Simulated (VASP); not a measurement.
A run of VASP 6.6.1:

The input INCAR:

```
SYSTEM = VMo3Se8
PREC = Accurate ; ENCUT = 500
EDIFF = 1E-6 ; ISMEAR = 0
SIGMA = 0.1 ; LREAL = .FALSE.
LASPH = .TRUE. ; NELM = 200
ALGO = Normal ; ISIF = 2
LWAVE = .FALSE. ; LCHARG = .FALSE.
ISPIN = 2 ; MAGMOM = 1 0 0 0 0 0 0 0 0 0 0 0
LORBIT = 11 ; LMAXMIX = 4
GGA = PE ; NBANDS = 68
GGA_COMPAT = .FALSE.
```

KPOINTS

```
Automatic mesh
0
G
  6 6 1
  0 0 0
```

Contents of POSCAR:

```
VMo3Se8
1.0
    3.3250714000      0.0000000000      0.0000000000
   -1.6625357000      2.8795963000      0.0000000000
    0.0000000000      0.0000000000     29.8224211000
V Mo Se
1 3 8
Direct
    0.0000000000      0.0000000000      0.0000000000
    0.3333333000      0.6666667000      0.2469930000
    0.3333333000      0.6666667000      0.7530070000
    0.0000000000      0.0000000000      0.5000000000
    0.0000000000      0.0000000000      0.3029060000
    0.0000000000      0.0000000000      0.8089180000
    0.3333333000      0.6666667000      0.0537190000
    0.3333333000      0.6666667000      0.5559120000
    0.0000000000      0.0000000000      0.1910820000
    0.0000000000      0.0000000000      0.6970940000
    0.3333333000      0.6666667000      0.9462810000
    0.3333333000      0.6666667000      0.4440880000
```

Potentials or basis: VASP PAW PBE potentials, release 64 (V_sv, Mo_sv, Se).

The run is started by

```bash
$ cat potpaw_PBE.64/V_sv/POTCAR potpaw_PBE.64/Mo_sv/POTCAR potpaw_PBE.64/Se/POTCAR > POTCAR
$ mpirun -np 1 vasp_std > vasp.out
```

Hardware: 1 thread of AMD EPYC 7R43 64-Core Processor (Zen 3), with other jobs on the host.

How long does it take, and how much memory?

It took 11 min on 1 thread of AMD EPYC 7R43 64-Core Processor (Zen 3), on a shared host, peak memory 0.5 GiB. Counts: scf iterations 33, k points 7.
